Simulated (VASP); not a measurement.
# RaSi3 (Pm-3m) in VASP: further runs

The runs below take RaSi3 through single point, with PBEsol.

Program: VASP 6.6.1. These are calculated values, not measurements. Logs are shortened: lines on timing, memory, paths and dates and some standing lists are left out, and cuts for length are marked.

## (1) The cell of the first run

The structure is cubic, space group Pm-3m (No. 221). The conventional cell has a = 4.854 Å, b = 4.854 Å, c = 4.854 Å, α = 90.00°, β = 90.00°, γ = 90.00°. Within 4.5 Å of Ra (site symmetry m-3m) lie 12 Si at 3.43 Å. Within 4.5 Å of Si (site symmetry 4/mmm) lie 4 Ra at 3.43 Å and 8 Si at 3.43 Å.

## (2) Single point, PBEsol

INCAR

```
SYSTEM = RaSi3
ALGO     = Fast           ! electronic algorithm
EDIFF    = 1E-7           ! SCF threshold, eV
ENCUT    = 520            ! plane-wave cutoff, eV
GGA      = PS             ! functional
ISIF     = 2              ! what is computed and relaxed
ISMEAR   = 0              ! smearing method
LASPH    = .TRUE.         ! aspherical terms in the spheres
LCHARG   = .FALSE.        ! write CHGCAR
LREAL    = .FALSE.        ! projectors in reciprocal space
LWAVE    = .FALSE.        ! write WAVECAR
NBANDS   = 19             ! bands
NELM     = 100            ! most SCF steps
PREC     = Accurate       ! precision mode
SIGMA    = 0.05           ! smearing width, eV
```

KPOINTS

```
k-points
0
G
  8 8 8
  0 0 0
```

POSCAR

```
RaSi3
1.0
    4.8536494162      0.0000000000      0.0000000000
    0.0000000000      4.8536494162      0.0000000000
    0.0000000000      0.0000000000      4.8536494162
Ra Si
1 3
Direct
    0.0000000000      0.0000000000      0.0000000000
    0.0000000000      0.5000000000      0.5000000000
    0.5000000000      0.5000000000      0.0000000000
    0.5000000000      0.0000000000      0.5000000000
```

Potentials or basis: VASP PAW PBE potentials, release 64 (Ra_sv, Si).

Command:

```bash
cat potpaw_PBE.64/Ra_sv/POTCAR potpaw_PBE.64/Si/POTCAR > POTCAR
mpirun -np 1 vasp_std > vasp.out
```

OUTCAR:

```text
SYSTEM = RaSi3
   EDIFF = 1E-7
   ENCUT = 520
   GGA = PS
   ISIF = 2
   ISMEAR = 0
   LASPH = .TRUE.
   LREAL = .FALSE.
   NELM = 100
   PREC = Accurate

 ion  position               nearest neighbor table
   1  0.000  0.000  0.000-
   2  0.000  0.500  0.500-
   3  0.500  0.500  0.000-
   4  0.500  0.000  0.500-

  LATTYP: Found a simple cubic cell.
 ALAT       =     4.8536494162

  Lattice vectors:

 A1 = (   4.8536494162,   0.0000000000,   0.0000000000)
 A2 = (   0.0000000000,   4.8536494162,   0.0000000000)
 A3 = (   0.0000000000,   0.0000000000,   4.8536494162)

Analysis of symmetry for initial positions (statically):
=====================================================================
 Subroutine PRICEL returns:
 Original cell was already a primitive cell.

 Routine SETGRP: Setting up the symmetry group for a
 simple cubic supercell.

 Subroutine GETGRP returns: Found 48 space group operations
 (whereof 48 operations were pure point group operations)
 out of a pool of 48 trial point group operations.

The static configuration has the point symmetry O_h .

Analysis of symmetry for dynamics (positions and initial velocities):
=====================================================================
 Subroutine PRICEL returns:
 Original cell was already a primitive cell.

 Routine SETGRP: Setting up the symmetry group for a
 simple cubic supercell.

 Subroutine GETGRP returns: Found 48 space group operations
 (whereof 48 operations were pure point group operations)
 out of a pool of 48 trial point group operations.

The dynamic configuration has the point symmetry O_h .

 Subroutine INISYM returns: Found 48 space group operations
 (whereof 48 operations are pure point group operations),
 and found     1 'primitive' translations

----------------------------------------------------------------------------------------

                                     Primitive cell

  volume of cell :     114.3418

  direct lattice vectors                    reciprocal lattice vectors
     4.853649416  0.000000000  0.000000000     0.206030538  0.000000000  0.000000000
     0.000000000  4.853649416  0.000000000     0.000000000  0.206030538  0.000000000
     0.000000000  0.000000000  4.853649416     0.000000000  0.000000000  0.206030538

  length of vectors
     4.853649416  4.853649416  4.853649416     0.206030538  0.206030538  0.206030538

  position of ions in fractional coordinates (direct lattice)
     0.000000000  0.000000000  0.000000000
     0.000000000  0.500000000  0.500000000
     0.500000000  0.500000000  0.000000000
     0.500000000  0.000000000  0.500000000

  ion indices of the primitive-cell ions
   primitive index   ion index
                 1           1
                 2           2
                 3           3
                 4           4

----------------------------------------------------------------------------------------

 KPOINTS: k-points

Automatic generation of k-mesh.
 Grid dimensions read from file:
 generate k-points for:    8    8    8

 Generating k-lattice:

  Cartesian coordinates                     Fractional coordinates (reciprocal lattice)
     0.025753817  0.000000000  0.000000000     0.125000000  0.000000000  0.000000000
     0.000000000  0.025753817  0.000000000     0.000000000  0.125000000  0.000000000
     0.000000000  0.000000000  0.025753817     0.000000000  0.000000000  0.125000000

  Length of vectors
     0.025753817  0.025753817  0.025753817

  Shift w.r.t. Gamma in fractional coordinates (k-lattice)
     0.000000000  0.000000000  0.000000000

 Subroutine IBZKPT returns following result:
 ===========================================

 Found     35 irreducible k-points:

 Following reciprocal coordinates:
            Coordinates               Weight
  0.000000  0.000000  0.000000      1.000000
  0.125000  0.000000  0.000000      6.000000
  0.250000  0.000000  0.000000      6.000000
  0.375000  0.000000  0.000000      6.000000
  0.500000  0.000000  0.000000      3.000000
  0.125000  0.125000  0.000000     12.000000
[... 16 lines left out ...]
  0.375000  0.375000  0.125000     24.000000
  0.500000  0.375000  0.125000     24.000000
 [... further k-points ...]
   k-points           NKPTS =     35   k-points in BZ     NKDIM =     35   number of bands    NBANDS=     19
   number of dos      NEDOS =    301   number of ions     NIONS =      4
   total plane-waves  NPLWV =  46656
   dimension x,y,z NGX =    36 NGY =   36 NGZ =   36
   dimension x,y,z NGXF=    72 NGYF=   72 NGZF=   72
   ions per type =               1   3
   NGX,Y,Z   is equivalent  to a cutoff of  12.33, 12.33, 12.33 a.u.
   NGXF,Y,Z  is equivalent  to a cutoff of  24.66, 24.66, 24.66 a.u.
 SYSTEM =  RaSi3
   PREC   = accura    normal or accurate (medium, high low for compatibility)
   ISTART =      0    job   : 0-new  1-cont  2-samecut
   ICHARG =      2    charge: 1-file 2-atom 10-const
   ISPIN  =      1    spin polarized calculation?
   LNONCOLLINEAR =      F non collinear calculations
   LSORBIT =      F    spin-orbit coupling
   LASPH  =      T    aspherical Exc in radial PAW
   ENCUT  =  520.0 eV  38.22 Ry    6.18 a.u.   9.02  9.02  9.02*2*pi/ulx,y,z
   NELM   =    100;   NELMIN=  2; NELMDL= -5     # of ELM steps
   EDIFF  = 0.1E-06   stopping-criterion for ELM
   LREAL  =      F    real-space projection
   EDIFFG = 0.1E-05   stopping-criterion for IOM
   NSW    =      0    number of steps for IOM
   IBRION =     -1    ionic relax: 0-MD 1-quasi-New 2-CG
   NFREE  =      0    steps in history (QN), initial steepest desc. (CG)
   ISIF   =      2    stress and relaxation
   ISYM   =      2    0-nonsym 1-usesym 2-fastsym
   POTIM  = 0.5000    time-step for ionic-motion
   TEBEG  =    0.0;   TEEND  =   0.0 temperature during run
   PSTRESS=    0.0 pullay stress
   NELECT =      22.0000    total number of electrons
   NUPDOWN=      -1.0000    fix difference up-down
   EMIN   =  10.00;   EMAX   =-10.00  energy-range for DOS
   EFERMI =   0.00;   METHOD = LEGACY
   ISMEAR =     0;   SIGMA  =   0.05  broadening in eV -4-tet -1-fermi 0-gaus
   EFERMI_NEDOS =   21; number of points for ismear=-14 and -15
   IALGO  =     68    algorithm
   IMIX   =      4    mixing-type and parameters
     AMIX     =   0.40;   BMIX     =  1.00
     AMIX_MAG =   1.60;   BMIX_MAG =  1.00
  volume/ion in A,a.u.               =      28.59       192.90
  Fermi-wavevector in a.u.,A,eV,Ry     =   0.945106  1.785992 12.153076  0.893226
  Thomas-Fermi vector in A             =   2.072976
   LORBIT       =      0    0 simple, 1 ext, 2 COOP (PROOUT), +10 PAW based schemes
   GGA     = PS    functional components
   LHFCALC =     F    Hartree Fock is set to
   AEXX    =    0.0000 exact exchange contribution
   IVDW    =     0    specifies the selected vdW correction
   LEPSILON=     F    determine dielectric tensor
   LRPA    =     F    only Hartree local field effects (RPA)
 non-spin polarized calculation
 RMM-DIIS sequential band-by-band and
 Gauss-broadening in eV      SIGMA  =   0.05
  energy-cutoff  :      520.00
  volume of cell :      114.34
 maximum number of plane-waves:      3112
   NGX = 19   NGY = 19   NGZ = 19

 number of electron      22.0000006 magnetization

 Free energy of the ion-electron system (eV)
  ---------------------------------------------------
  ext. energy  EPLUGINS =         0.00000000
  ---------------------------------------------------
  free energy    TOTEN  =       -16.31164427 eV

  energy without entropy =      -16.31005921  energy(sigma->0) =      -16.31085174

 E-fermi :   4.1614     XC(G=0):  -9.3861

 val. band max:        4.1258646725   @ k =   0.2500   0.2500   0.0000
 cond. band min:       4.1653538454   @ k =   0.5000   0.2500   0.0000
 fundamental gap:      0.0394891729
 Fermi energy:         4.1613941491

 k-point     1 :       0.0000    0.0000    0.0000
  band No.  band energies     occupation
      1     -24.5178      2.00000
      2      -6.4853      2.00000
      3      -6.4853      2.00000
      4      -6.4853      2.00000
      5      -4.6784      2.00000
      6      -1.0759      2.00000
[... 11 lines left out ...]
     18       7.5005      0.00000
     19       7.5011      0.00000

 k-point     2 :       0.1250    0.0000    0.0000
  band No.  band energies     occupation
      1     -24.5168      2.00000
      2      -6.6157      2.00000
      3      -6.4768      2.00000
      4      -6.4768      2.00000
      5      -4.4839      2.00000
      6      -1.1999      2.00000
[... 11 lines left out ...]
     18       7.9011      0.00000
     19       7.9193      0.00000

 k-point     3 :       0.2500    0.0000    0.0000
  band No.  band energies     occupation
      1     -24.5146      2.00000
      2      -6.8686      2.00000
      3      -6.4563      2.00000
      4      -6.4563      2.00000
      5      -4.0257      2.00000
      6      -1.5766      2.00000
[... 11 lines left out ...]
     18       7.9615      0.00000
     19       8.6488      0.00000

 k-point     4 :       0.3750    0.0000    0.0000
  band No.  band energies     occupation
      1     -24.5123      2.00000
      2      -7.0720      2.00000
      3      -6.4354      2.00000
      4      -6.4354      2.00000
      5      -3.4491      2.00000
      6      -2.1435      2.00000
[... 11 lines left out ...]
     18       8.6080      0.00000
     19       9.9757      0.00000

 k-point     5 :       0.5000    0.0000    0.0000
  band No.  band energies     occupation
      1     -24.5114      2.00000
      2      -7.1469      2.00000
      3      -6.4267      2.00000
      4      -6.4267      2.00000
      5      -2.9069      2.00000
      6      -2.6943      2.00000
[... 11 lines left out ...]
     18       9.2894      0.00000
     19       9.9551      0.00000
[... 334 lines left out ...]
      2      -6.9541      2.00000
      3      -6.7004      2.00000
      4      -6.4790      2.00000
      5      -3.0315      2.00000
      6      -1.9568      2.00000
[... 11 lines left out ...]
     18       9.0569      0.00000
     19       9.7921      0.00000

 k-point    22 :       0.5000    0.2500    0.1250
  band No.  band energies     occupation
      1     -24.5075      2.00000
      2      -7.0143      2.00000
      3      -6.6842      2.00000
      4      -6.4675      2.00000
      5      -2.7138      2.00000
      6      -2.3081      2.00000
[... 11 lines left out ...]
     18       9.8705      0.00000
     19      10.0504      0.00000

 k-point    23 :       0.3750    0.3750    0.1250
  band No.  band energies     occupation
      1     -24.5063      2.00000
      2      -6.9015      2.00000
      3      -6.8425      2.00000
      4      -6.4543      2.00000
      5      -2.8399      2.00000
      6      -1.9045      2.00000
[... 11 lines left out ...]
     18       9.9633      0.00000
     19      10.2769      0.00000

 k-point    24 :       0.5000    0.3750    0.1250
  band No.  band energies     occupation
      1     -24.5054      2.00000
      2      -6.9352      2.00000
      3      -6.8401      2.00000
      4      -6.4437      2.00000
      5      -2.7627      2.00000
      6      -1.9864      2.00000
[... 11 lines left out ...]
     18       9.9112      0.00000
     19      10.3122      0.00000

 [... further k-points ...]
[... 5 lines left out ...]
  --------------------------------------------------------------------------------------
  -------------------------------------------------------------------------------------
  Total       -4.9378273     -4.9378273     -4.9378273      0.0000000      0.0000000     -0.0000000
  in kB      -69.1896718    -69.1896718    -69.1896718      0.0000000      0.0000000     -0.0000000
  external PRESSURE =     -69.1896718 kB  Pullay stress =       0.0000000 kB

 VOLUME and BASIS-vectors are now :
 -----------------------------------------------------------------------------
  energy-cutoff  :      520.00
  volume of cell :      114.34
      direct lattice vectors                 reciprocal lattice vectors
     4.853649416  0.000000000  0.000000000     0.206030538  0.000000000  0.000000000
     0.000000000  4.853649416  0.000000000     0.000000000  0.206030538  0.000000000
     0.000000000  0.000000000  4.853649416     0.000000000  0.000000000  0.206030538

 POSITION                                       TOTAL-FORCE (eV/Angst)
 -----------------------------------------------------------------------------------
      0.00000      0.00000      0.00000         0.000000      0.000000      0.000000
      0.00000      2.42682      2.42682         0.000000      0.000000      0.000000
      2.42682      2.42682      0.00000         0.000000      0.000000      0.000000
      2.42682      0.00000      2.42682         0.000000      0.000000      0.000000
 -----------------------------------------------------------------------------------
    total drift:                               -0.000000      0.000000      0.000000

  FREE ENERGIE OF THE ION-ELECTRON SYSTEM (eV)
  ---------------------------------------------------
  free  energy   TOTEN  =       -16.3116442711 eV

  energy  without entropy=      -16.3100592110  energy(sigma->0) =      -16.31085174
```

Run time: 44 s. Hardware: 1 thread of Intel Xeon Platinum 8559C (Emerald Rapids), shared host; peak memory 0.26 GiB.

Results:

```yaml
Free_energy: -16.3116 eV
Pressure: -6.9 GPa
Band_gap_on_the_k_mesh: zero (bands 11 and 12 overlap by 1.31 eV)
```

Caveat: the cell stands under tension; the PAW data sets were made with another functional, which shifts forces and pressure a little; spin-orbit coupling is left out, which moves the levels of the heavy elements.

## (3) Single point, PBEsol (23.48 Å³/atom)

This run uses another cell than the first one, of 23.48 Å³/atom.

INCAR

```
SYSTEM = RaSi3
PREC     = Accurate       ! precision mode
ENCUT    = 520            ! plane-wave cutoff, eV
EDIFF    = 1E-6           ! SCF threshold, eV
ISMEAR   = 0              ! smearing method
SIGMA    = 0.05           ! smearing width, eV
LREAL    = .False.        ! projectors in reciprocal space
LASPH    = .True.         ! aspherical terms in the spheres
NELM     = 100            ! most SCF steps
ALGO     = Normal         ! electronic algorithm
ISIF     = 2              ! what is computed and relaxed
LWAVE    = .False.        ! write WAVECAR
LCHARG   = .False.        ! write CHGCAR
GGA      = PS             ! functional
NBANDS   = 19             ! bands
```

KPOINTS

```
regular mesh
0
Gamma
  8 8 8
  0 0 0
```

POSCAR

```
RaSi3
1.0
    4.5457539109      0.0000000000      0.0000000000
    0.0000000000      4.5457539109      0.0000000000
    0.0000000000      0.0000000000      4.5457539109
Ra Si
1 3
Direct
    0.0000000000      0.0000000000      0.0000000000
    0.0000000000      0.5000000000      0.5000000000
    0.5000000000      0.5000000000      0.0000000000
    0.5000000000      0.0000000000      0.5000000000
```

Potentials or basis: VASP PAW PBE potentials, release 64 (Ra_sv, Si).

Command:

```bash
cat potpaw_PBE.64/Ra_sv/POTCAR potpaw_PBE.64/Si/POTCAR > POTCAR
mpirun -np 1 vasp_std > vasp.out
```

OUTCAR:

```text
SYSTEM = RaSi3
   PREC = Accurate
   ENCUT = 520
   EDIFF = 1E-6
   ISMEAR = 0
   LREAL = .False.
   LASPH = .True.
   NELM = 100
   ISIF = 2
   GGA = PS

 ion  position               nearest neighbor table
   1  0.000  0.000  0.000-   2 3.21   3 3.21   4 3.21   2 3.21   4 3.21   2 3.21   3 3.21   2 3.21
                             3 3.21   4 3.21   4 3.21   3 3.21
   2  0.000  0.500  0.500-   1 3.21   1 3.21   1 3.21   1 3.21
   3  0.500  0.500  0.000-   1 3.21   1 3.21   1 3.21   1 3.21
   4  0.500  0.000  0.500-   1 3.21   1 3.21   1 3.21   1 3.21

  LATTYP: Found a simple cubic cell.
[... 728 lines left out ...]
  --------------------------------------------------------------------------------------
  -------------------------------------------------------------------------------------
  Total        0.0412411      0.0412411      0.0412411     -0.0000000     -0.0000000     -0.0000000
  in kB        0.7034338      0.7034338      0.7034338     -0.0000000     -0.0000000     -0.0000000
  external PRESSURE =       0.7034338 kB  Pullay stress =       0.0000000 kB

 VOLUME and BASIS-vectors are now :
 -----------------------------------------------------------------------------
  energy-cutoff  :      520.00
  volume of cell :       93.93
      direct lattice vectors                 reciprocal lattice vectors
     4.545753911  0.000000000  0.000000000     0.219985512  0.000000000  0.000000000
     0.000000000  4.545753911  0.000000000     0.000000000  0.219985512  0.000000000
     0.000000000  0.000000000  4.545753911     0.000000000  0.000000000  0.219985512

 POSITION                                       TOTAL-FORCE (eV/Angst)
 -----------------------------------------------------------------------------------
      0.00000      0.00000      0.00000         0.000000      0.000000      0.000000
      0.00000      2.27288      2.27288         0.000000      0.000000      0.000000
      2.27288      2.27288      0.00000         0.000000      0.000000      0.000000
      2.27288      0.00000      2.27288         0.000000      0.000000      0.000000
 -----------------------------------------------------------------------------------
    total drift:                               -0.000000     -0.000000      0.000000

  FREE ENERGIE OF THE ION-ELECTRON SYSTEM (eV)
  ---------------------------------------------------
  free  energy   TOTEN  =       -16.8321542649 eV

  energy  without entropy=      -16.8311297253  energy(sigma->0) =      -16.83164200
```

stdout:

```text
POSCAR found type information on POSCAR RaSi
 POSCAR found :  2 types and       4 ions
 scaLAPACK will be used
 -----------------------------------------------------------------------------
|                                                                             |
|                                                                             |
|     You enforced a specific xc type in the INCAR file but a different       |
|     I HOPE YOU KNOW WHAT YOU ARE DOING!                                     |
|                                                                             |
 -----------------------------------------------------------------------------

 LDA part: xc-table for (Slater+PW92), standard interpolation
 POSCAR, INCAR and KPOINTS ok, starting setup
 FFT: planning ... GRIDC
 FFT: planning ... GRID_SOFT
 FFT: planning ... GRID
 WAVECAR not read
 entering main loop
```

Run time: 34 s. Hardware: 1 thread of Intel Xeon Platinum 8559C (Emerald Rapids), shared host; peak memory 0.24 GiB.

Results:

| Item | Value |
| --- | --- |
| Free energy | -16.8322 eV |
| Pressure | 0.1 GPa |
| Band gap on the k mesh | zero (bands 11 and 12 overlap by 1.54 eV) |

Caveat: the PAW data sets were made with another functional, which shifts forces and pressure a little; spin-orbit coupling is left out, which moves the levels of the heavy elements.

The gap in the log of VASP goes by the Fermi energy; the results here count the filled bands.